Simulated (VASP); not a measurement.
Input of a VASP 6.6.1 run:

File INCAR:

```
PREC = Accurate ; ENCUT = 750
EDIFF = 1E-6 ; ISMEAR = 0
SIGMA = 0.15 ; LREAL = F
LASPH = T ; NELM = 120
ALGO = Normal ; ISIF = 2
LWAVE = F ; LCHARG = T
GGA = PE ; LELF = T
LVHAR = T ; NBANDS = 31
GGA_COMPAT = F
```

File KPOINTS:

```
regular mesh
0
Gamma
  3 3 3
```

Contents of POSCAR:

```
Li4ZrO3
1.0
    5.4866224739      0.0000000000      0.0000000000
    0.0000000000      5.4866224739      0.0000000000
    0.0000000000      0.0000000000      4.1586686663
Li Zr O
4 1 3
Direct
    0.6740071198      0.0000000000      0.3234120125
    0.3259928802      0.0000000000      0.3234120125
    0.0000000000      0.6740071198      0.3234120125
    0.0000000000      0.3259928802      0.3234120125
    0.0000000000      0.0000000000     -0.2089151718
    0.0000000000      0.0000000000      0.2936723108
    0.5000000000      0.0000000000      0.7047927806
    0.0000000000      0.5000000000      0.7047927806
```

Potentials or basis: VASP PAW PBE potentials, release 64 (Li_sv, Zr_sv, O).

The run is started by

```sh
$ cat potpaw_PBE.64/Li_sv/POTCAR potpaw_PBE.64/Zr_sv/POTCAR potpaw_PBE.64/O/POTCAR > POTCAR
$ mpirun -np 1 vasp_std > vasp.out
```

(1) What does it give for the band gap on the k mesh?

(2) What does it give for the pressure?

(3) What does it give for the largest force?

## Answers

(1) zero (bands 21 and 22 overlap by 0.86 eV).

(2) 0.0 GPa.

(3) 0.085 eV/Å.

Caveat: the k points lie up to 0.50 Å⁻¹ apart, too coarse for converged energies and pressures of a metal.

The PBE single point behind this (8 atoms in its input) took 87 s (wall time) on one MPI rank of Intel Xeon (Emerald Rapids). The host was shared, so the time is rough.
